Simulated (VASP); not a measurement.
# SiO2 (P3_221) in VASP: a series of runs

SiO2 is run at these levels: PBE; tasks: single point, relaxation of the atoms.

Everything below comes from runs of VASP 6.6.1. Logs are shortened: lines on timing, memory, paths and dates and some standing lists are left out, and cuts for length are marked.

### 1 The cell of the first run

Symmetry: P3_221, No. 154, trigonal system. The conventional cell has a = 5.018 Å, b = 5.018 Å, c = 5.510 Å, α = 90.00°, β = 90.00°, γ = 120.00°. Within 2.2 Å of Si (site symmetry 2) lie 4 O at 1.63 Å. Within 2.2 Å of Si (site symmetry 2) lie 4 O at 1.63 Å. O (site symmetry 1) has 2 Si at 1.63 Å within 2.2 Å. Within 2.2 Å of O (site symmetry 1) lie 2 Si at 1.63 Å. Within 2.2 Å of O (site symmetry 1) lie 2 Si at 1.63 Å.

### 2 Single point, PBE

Input file INCAR:

```
PREC = Accurate
ENCUT = 600
EDIFF = 1E-6
ISMEAR = -1
SIGMA = 0.01
LREAL = False
LASPH = True
NELM = 120
ALGO = Normal
ISIF = 2
LWAVE = False
LCHARG = False
GGA = PE
NBANDS = 63
ISYM = 0
GGA_COMPAT = False
```

Input file KPOINTS:

```
Automatic mesh
0
Gamma
  1 1 2
  0.25 0.25 0.25
```

Input file POSCAR:

```
SiO2
1.0
   -2.5092378809      4.3461275066      5.5095130892
    5.0184757708     -0.0000000005      5.5095130892
    2.5092378867      4.3461275040     -0.0000000016
Si O
6 12
Direct
    0.4048792500      0.9284540800      0.0715459200
    0.9048792500      0.4284540800      0.5715459200
    0.0000000000      0.0000000000      0.5235748300
    0.5000000000      0.5000000000      0.0235748300
    0.0951207500      0.5715459200      0.9048792500
    0.5951207500      0.0715459200      0.4048792500
    0.0622855700      0.4766923700      0.6816869900
    0.5622855700      0.9766923700      0.1816869900
    0.0641693600      0.8081419100      0.7774512850
    0.5641693600      0.3081419100      0.2774512850
    0.1820119800      0.0236326200      0.2323948250
    0.6820119800      0.5236326200      0.7323948250
    0.3179880200      0.4763673800      0.9380394250
    0.8179880200      0.9763673800      0.4380394250
    0.4358306400      0.6918580900      0.1497625550
    0.9358306400      0.1918580900      0.6497625550
    0.4377144300      0.0233076300      0.7206649300
    0.9377144300      0.5233076300      0.2206649300
```

Potentials or basis: VASP PAW PBE potentials, release 64 (Si, O).

Run with:

```
$ cat potpaw_PBE.64/Si/POTCAR potpaw_PBE.64/O/POTCAR > POTCAR
$ mpirun -np 1 vasp_std > vasp.out
```

OUTCAR:

```text
PREC = Accurate
   ENCUT = 600
   EDIFF = 1E-6
   ISMEAR = -1
   LREAL = False
   LASPH = True
   NELM = 120
   ISIF = 2
   GGA = PE
   ISYM = 0

 ion  position               nearest neighbor table
   1  0.405  0.928  0.072-  17 1.63  11 1.63  15 1.63   8 1.63   3 3.12   4 3.12   6 3.12   6 3.12

   2  0.905  0.428  0.572-  18 1.63  12 1.63  16 1.63   7 1.63   4 3.12   3 3.12   5 3.12   5 3.12

   3  0.000  0.000  0.524-   9 1.63  16 1.63  14 1.63  11 1.63   6 3.12   1 3.12   5 3.12   2 3.12

   4  0.500  0.500  0.024-  10 1.63  15 1.63  13 1.63  12 1.63   5 3.12   2 3.12   6 3.12   1 3.12

   5  0.095  0.572  0.905-   7 1.63  13 1.63   9 1.63  18 1.63   4 3.12   3 3.12   2 3.12   2 3.12

   6  0.595  0.072  0.405-   8 1.63  14 1.63  10 1.63  17 1.63   3 3.12   4 3.12   1 3.12   1 3.12

   7  0.062  0.477  0.682-   5 1.63   2 1.63
   8  0.562  0.977  0.182-   6 1.63   1 1.63
   9  0.064  0.808  0.777-   3 1.63   5 1.63
  10  0.564  0.308  0.277-   4 1.63   6 1.63
  11  0.182  0.024  0.232-   1 1.63   3 1.63
  12  0.682  0.524  0.732-   2 1.63   4 1.63
  13  0.318  0.476  0.938-   5 1.63   4 1.63
  14  0.818  0.976  0.438-   6 1.63   3 1.63
  15  0.436  0.692  0.150-   4 1.63   1 1.63
  16  0.936  0.192  0.650-   3 1.63   2 1.63
  17  0.438  0.023  0.721-   1 1.63   6 1.63
  18  0.938  0.523  0.221-   2 1.63   5 1.63

IMPORTANT INFORMATION: All symmetrisations will be switched off!
NOSYMM: (Re-)initialisation of all symmetry stuff for point group C_1.

----------------------------------------------------------------------------------------

                                     Primitive cell

  volume of cell :     240.3353

  direct lattice vectors                    reciprocal lattice vectors
    -2.509237881  4.346127507  5.509513089    -0.099631845  0.057522473  0.090752121
     5.018475771 -0.000000001  5.509513089     0.099631845 -0.057522473  0.090752121
     2.509237887  4.346127504 -0.000000002     0.099631845  0.172567418 -0.090752121

  length of vectors
     7.452505185  7.452505186  5.018475770     0.146530839  0.146530839  0.218956538

  position of ions in fractional coordinates (direct lattice)
     0.404879250  0.928454080  0.071545920
     0.904879250  0.428454080  0.571545920
     0.000000000  0.000000000  0.523574830
     0.500000000  0.500000000  0.023574830
     0.095120750  0.571545920  0.904879250
     0.595120750  0.071545920  0.404879250
[... 10 lines left out ...]
     0.437714430  0.023307630  0.720664930
     0.937714430  0.523307630  0.220664930

  ion indices of the primitive-cell ions
   primitive index   ion index
                 1           1
                 2           2
                 3           3
                 4           4
                 5           5
                 6           6
[... 10 lines left out ...]
                17          17
                18          18

----------------------------------------------------------------------------------------

 KPOINTS: Automatic mesh

Automatic generation of k-mesh.
 Grid dimensions read from file:
 generate k-points for:    1    1    2

 Generating k-lattice:

  Cartesian coordinates                     Fractional coordinates (reciprocal lattice)
    -0.099631845  0.057522473  0.090752121     1.000000000  0.000000000  0.000000000
     0.099631845 -0.057522473  0.090752121     0.000000000  1.000000000  0.000000000
     0.049815923  0.086283709 -0.045376061     0.000000000  0.000000000  0.500000000

  Length of vectors
     0.146530839  0.146530839  0.109478269

  Shift w.r.t. Gamma in fractional coordinates (k-lattice)
     0.250000000  0.250000000  0.250000000

 -----------------------------------------------------------------------------
|                                                                             |
|           W    W    AA    RRRRR   N    N  II  N    N   GGGG   !!!           |
|           W    W   A  A   R    R  NN   N  II  NN   N  G    G  !!!           |
|           W    W  A    A  R    R  N N  N  II  N N  N  G       !!!           |
|           W WW W  AAAAAA  RRRRR   N  N N  II  N  N N  G  GGG   !            |
|           WW  WW  A    A  R   R   N   NN  II  N   NN  G    G                |
|           W    W  A    A  R    R  N    N  II  N    N   GGGG   !!!           |
|                                                                             |
|     Your reciprocal lattice and k-lattice belong to different lattice       |
|     classes:                                                                |
|                                                                             |
|        The reciprocal lattice is face-centered orthorhombic,                |
|        whereas your k-lattice is base-centered monoclinic.                  |
|                                                                             |
|     Results are often still useful ...                                      |
|                                                                             |
 -----------------------------------------------------------------------------

 WARNING: IBZKPT: internal override: KBLOWUP is changed to .FALSE.
      ... skipping the blow-up phase ...

 Subroutine IBZKPT returns following result:
 ===========================================

 Found      2 irreducible k-points:

 Following reciprocal coordinates:
            Coordinates               Weight
  0.250000  0.250000  0.125000      1.000000
  0.250000  0.250000 -0.375000      1.000000
   k-points           NKPTS =      2   k-points in BZ     NKDIM =      2   number of bands    NBANDS=     63
   number of dos      NEDOS =    301   number of ions     NIONS =     18
   total plane-waves  NPLWV = 144000
   dimension x,y,z NGX =    60 NGY =   60 NGZ =   40
   dimension x,y,z NGXF=   120 NGYF=  120 NGZF=   80
   ions per type =               6  12
   NGX,Y,Z   is equivalent  to a cutoff of  13.38, 13.38, 13.25 a.u.
   NGXF,Y,Z  is equivalent  to a cutoff of  26.77, 26.77, 26.50 a.u.
 SYSTEM =  unknown system
   PREC   = accura    normal or accurate (medium, high low for compatibility)
   ISTART =      0    job   : 0-new  1-cont  2-samecut
   ICHARG =      2    charge: 1-file 2-atom 10-const
   ISPIN  =      1    spin polarized calculation?
   LNONCOLLINEAR =      F non collinear calculations
   LSORBIT =      F    spin-orbit coupling
   LASPH  =      T    aspherical Exc in radial PAW
   ENCUT  =  600.0 eV  44.10 Ry    6.64 a.u.  14.88 14.88 10.02*2*pi/ulx,y,z
   NELM   =    120;   NELMIN=  2; NELMDL= -5     # of ELM steps
   EDIFF  = 0.1E-05   stopping-criterion for ELM
   LREAL  =      F    real-space projection
   EDIFFG = 0.1E-04   stopping-criterion for IOM
   NSW    =      0    number of steps for IOM
   IBRION =     -1    ionic relax: 0-MD 1-quasi-New 2-CG
   NFREE  =      0    steps in history (QN), initial steepest desc. (CG)
   ISIF   =      2    stress and relaxation
   ISYM   =      0    0-nonsym 1-usesym 2-fastsym
   POTIM  = 0.5000    time-step for ionic-motion
   TEBEG  =    0.0;   TEEND  =   0.0 temperature during run
   PSTRESS=    0.0 pullay stress
   NELECT =      96.0000    total number of electrons
   NUPDOWN=      -1.0000    fix difference up-down
   EMIN   =  10.00;   EMAX   =-10.00  energy-range for DOS
   EFERMI =   0.00;   METHOD = LEGACY
   ISMEAR =    -1;   SIGMA  =   0.01  broadening in eV -4-tet -1-fermi 0-gaus
   EFERMI_NEDOS =   21; number of points for ismear=-14 and -15
   IALGO  =     38    algorithm
   IMIX   =      4    mixing-type and parameters
     AMIX     =   0.40;   BMIX     =  1.00
     AMIX_MAG =   1.60;   BMIX_MAG =  1.00
  volume/ion in A,a.u.               =      13.35        90.10
  Fermi-wavevector in a.u.,A,eV,Ry     =   1.205663  2.278373 19.777758  1.453624
  Thomas-Fermi vector in A             =   2.341353
   LORBIT       =      0    0 simple, 1 ext, 2 COOP (PROOUT), +10 PAW based schemes
   GGA     = PE    functional components
   LHFCALC =     F    Hartree Fock is set to
   AEXX    =    0.0000 exact exchange contribution
   IVDW    =     0    specifies the selected vdW correction
   LEPSILON=     F    determine dielectric tensor
   LRPA    =     F    only Hartree local field effects (RPA)
 non-spin polarized calculation
  energy-cutoff  :      600.00
  volume of cell :      240.34
 maximum number of plane-waves:      8038
 NGX is ok and might be reduce to    60
   NGX = 29   NGY = 29   NGZ = 21

 number of electron      95.9999999 magnetization

 Free energy of the ion-electron system (eV)
  ---------------------------------------------------
  ext. energy  EPLUGINS =         0.00000000
  ---------------------------------------------------
  free energy    TOTEN  =      -142.33302452 eV

  energy without entropy =     -142.33302452  energy(sigma->0) =     -142.33302452

 E-fermi :   0.8692     XC(G=0):  -8.9017

 val. band max:        0.6239476234   @ k =   0.2500   0.2500  -0.3750
 cond. band min:       6.8164279319   @ k =   0.2500   0.2500   0.1250
 fundamental gap:      6.1924803085
 Fermi energy:         0.8691856918

 k-point     1 :       0.2500    0.2500    0.1250
  band No.  band energies     occupation
      1     -18.5114      2.00000
      2     -18.1023      2.00000
      3     -17.6812      2.00000
      4     -17.5644      2.00000
      5     -17.2198      2.00000
      6     -16.8566      2.00000
[... 52 lines left out ...]
     59      10.8550      0.00000
     60      11.1020      0.00000

 k-point     2 :       0.2500    0.2500   -0.3750
  band No.  band energies     occupation
      1     -18.1349      2.00000
      2     -17.9901      2.00000
      3     -17.8664      2.00000
      4     -17.8535      2.00000
      5     -17.1651      2.00000
      6     -16.9757      2.00000
[... 52 lines left out ...]
     59      10.8969      0.00000
     60      10.9465      0.00000
 [bands above 60 left out]

------------------------ aborting loop because EDIFF is reached ----------------------------------------

  FORCE on cell =-STRESS in cart. coord.  units (eV):
  Direction    XX          YY          ZZ          XY          YZ          ZX
  --------------------------------------------------------------------------------------
  -------------------------------------------------------------------------------------
  Total       -0.1910529     -0.1656878     -0.1868778      0.0014709     -0.0069474      0.0215912
  in kB       -1.2736399     -1.1045458     -1.2458072      0.0098057     -0.0463144      0.1439360
  external PRESSURE =      -1.2079976 kB  Pullay stress =       0.0000000 kB

 VOLUME and BASIS-vectors are now :
 -----------------------------------------------------------------------------
  energy-cutoff  :      600.00
  volume of cell :      240.34
      direct lattice vectors                 reciprocal lattice vectors
    -2.509237881  4.346127507  5.509513089    -0.099631845  0.057522473  0.090752121
     5.018475771 -0.000000001  5.509513089     0.099631845 -0.057522473  0.090752121
     2.509237887  4.346127504 -0.000000002     0.099631845  0.172567418 -0.090752121

 POSITION                                       TOTAL-FORCE (eV/Angst)
 -----------------------------------------------------------------------------------
      3.82301      2.07060      7.34602         0.010036     -0.014740      0.003009
      1.31377      6.41673      7.34602         0.010055     -0.014729      0.002941
      1.31377      2.27552     -0.00000         0.007519      0.013192     -0.000788
      1.31377      2.27552      5.50951         0.007484      0.013193     -0.000685
      4.90017      4.34613      3.67301        -0.015037      0.001416     -0.002243
     -0.11831      4.34613      3.67301        -0.015133      0.001483     -0.002282
[... 10 lines left out ...]
      0.82696      5.03446      2.54001        -0.011069      0.011290      0.008579
      0.82696      5.03446      8.04952        -0.010934      0.011160      0.008478
 -----------------------------------------------------------------------------------
    total drift:                               -0.000682     -0.001162      0.000122

  FREE ENERGIE OF THE ION-ELECTRON SYSTEM (eV)
  ---------------------------------------------------
  free  energy   TOTEN  =      -142.3330245209 eV

  energy  without entropy=     -142.3330245209  energy(sigma->0) =     -142.33302452
```

It took 1.8 min on 1 thread of Intel Xeon 8259CL, shared host; peak memory 0.32 GiB.

What came out:

| Item | Value |
| --- | --- |
| Free energy | -142.3330 eV |
| Pressure | -0.1 GPa |
| Largest force | 0.018 eV/Å |
| Band gap on the k mesh | 6.19 eV |

Forces on the atoms (eV/Å):
```
Si   0.010 -0.015  0.003
Si   0.010 -0.015  0.003
Si   0.008  0.013 -0.001
Si   0.007  0.013 -0.001
Si  -0.015  0.001 -0.002
Si  -0.015  0.001 -0.002
O    0.013 -0.005 -0.007
O    0.014 -0.005 -0.007
O   -0.009 -0.011 -0.002
O   -0.009 -0.011 -0.002
O   -0.004  0.015 -0.004
O   -0.004  0.015 -0.004
O    0.011  0.004  0.005
O    0.011  0.004  0.005
O   -0.004 -0.015  0.000
O   -0.004 -0.015  0.000
O   -0.011  0.011  0.009
O   -0.011  0.011  0.008
```

Caveat: a shifted mesh leaves out Γ, where band edges can lie.

(Part 1 of 2 ends here.)
